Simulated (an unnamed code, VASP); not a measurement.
# One calculation of Re, two programs

INCAR

```
SYSTEM = Re
PREC = Accurate
ENCUT = 500
EDIFF = 1E-7
ISMEAR = 0
SIGMA = 0.1
LREAL = .False.
LASPH = .True.
NELM = 300
ALGO = All
ISIF = 3
LWAVE = .False.
LCHARG = .False.
GGA = PE
IBRION = 2
NSW = 100
EDIFFG = -0.01
GGA_COMPAT = .False.
NELMIN = 4
ISEARCH = 1
KPAR = 4
```

The input KPOINTS:

```
regular mesh
0
Gamma
  24 24 24
  0 0 0
```

Contents of POSCAR:

```
Re
1.0
    0.0000000000      1.9567167793      1.9567167793
    1.9567167793      0.0000000000      1.9567167793
    1.9567167793      1.9567167793      0.0000000000
Re
1
Direct
    0.0000000000      0.0000000000      0.0000000000
```

Input for the unnamed code:

```yaml
crystal:
  lattice:
    - [0.0, 1.9567167793, 1.9567167793]
    - [1.9567167793, 0.0, 1.9567167793]
    - [1.9567167793, 1.9567167793, 0.0]
  atoms:
    - { symbol: Re, position: [0.0, 0.0, 0.0] }
basis:
  ecutwfc: 420
kpoints:
  mp_grid: { grid: [24, 24, 24] }
hamiltonian:
  xc: pbe
scf:
  occupations: { method: gaussian, width: 0.1 }
output:
  forces: true
  stress: true
  eigenvalues: true
relax:
  adjacent_minimum: "off"
  f_tol: 0.01
  max_steps: 80
  cell: { stress_tol: 0.05 }
```

Alike in both runs: task relaxation of cell and atoms; functional PBE; k mesh 24 × 24 × 24; occupations gaussian, width 0.1 eV; no spin polarisation.

|  | VASP | unnamed code |
| --- | --- | --- |
| version | VASP 6.6.1 | unnamed code |
| potentials or method | VASP PAW PBE potentials, release 64 (Re) | scalar-relativistic, plane waves, PAW |
| plane-wave cutoff (eV) | 500 | 420 |
| valence electrons in the cell | 7 | 15 |

The unnamed code gave:

* gap on the k mesh at the Fermi level, each at its own relaxed structure (eV): none
* relaxed volume (Å³/atom): 15.00
* relaxed length of the cell vector where the two differ most in proportion (Å): 2.769

Estimate VASP's values.

gap on the k mesh at the Fermi level, each at its own relaxed structure (eV): none; relaxed volume (Å³/atom): 14.98; relaxed length of the cell vector where the two differ most in proportion (Å): 2.767.

A gap of «none» marks a metal or a gap that the smearing closes. VASP's potentials hold 7 valence electrons a cell and the unnamed code's 15, so a difference there can come from the potentials and not from the codes.

Neither program's run includes spin-orbit coupling. Noted on VASP's run: the relaxation stopped at its first step, so nothing moved.
